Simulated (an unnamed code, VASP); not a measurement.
**One calculation of Ba2Br, two programs**

```
Ba Br
1.0
     2.18134    1.25940    6.58819
    -2.18134    1.25940    6.58819
     0.00000   -2.51879    6.58819
Ba Br
2 1
Direct
  0.75000 0.75000 0.75000
  0.25000 0.25000 0.25000
  0.00000 0.00000 0.00000
```

Alike in both runs: task single point; functional PBE; k mesh 6 × 6 × 6; occupations gaussian, width 0.1 eV; no spin polarisation.

```csv
,VASP,unnamed code
version,VASP 6.6.1,unnamed code
potentials or method,"VASP PAW PBE potentials, release 64 (Ba_sv, Br)","scalar-relativistic, plane waves, PAW"
plane-wave cutoff (eV),520,420
valence electrons in the cell,27,27
```

```csv
,VASP,unnamed code,unnamed code less VASP
gap on the k mesh at the Fermi level (eV),none,none,-
pressure (GPa),10.3,9.5,-0.79
"traceless stress, the component that is largest in VASP (GPa)",1.24,1.36,+0.119
rms of the force components (eV/Å),0.547,0.491,-0.0563
```

Atom by atom the forces differ by 0.056 eV/Å (rms over components). A gap of «none» marks a metal or a gap that the smearing closes.

Spin-orbit coupling is off throughout.

How long it took:

|  | VASP | unnamed code |
| --- | --- | --- |
| wall time | not given | 7.9 s |
| run on | 1 core | 1 thread |
| processor | Intel Xeon 6975P-C (Granite Rapids) | Intel Xeon Platinum 8259CL (Skylake/Cascade Lake) |
| launch command | `mpirun -np 1 vasp_std > vasp.out` | `dft run input.yaml --threads 1 --pin off --max-ram 2560MiB --backend cpu --events-out ev --progress --plain --runs-dir out` |

Each time is that of a single run on a shared host, so it is rough. A run may also have computed things that aren't shown. The unnamed code was a development build.
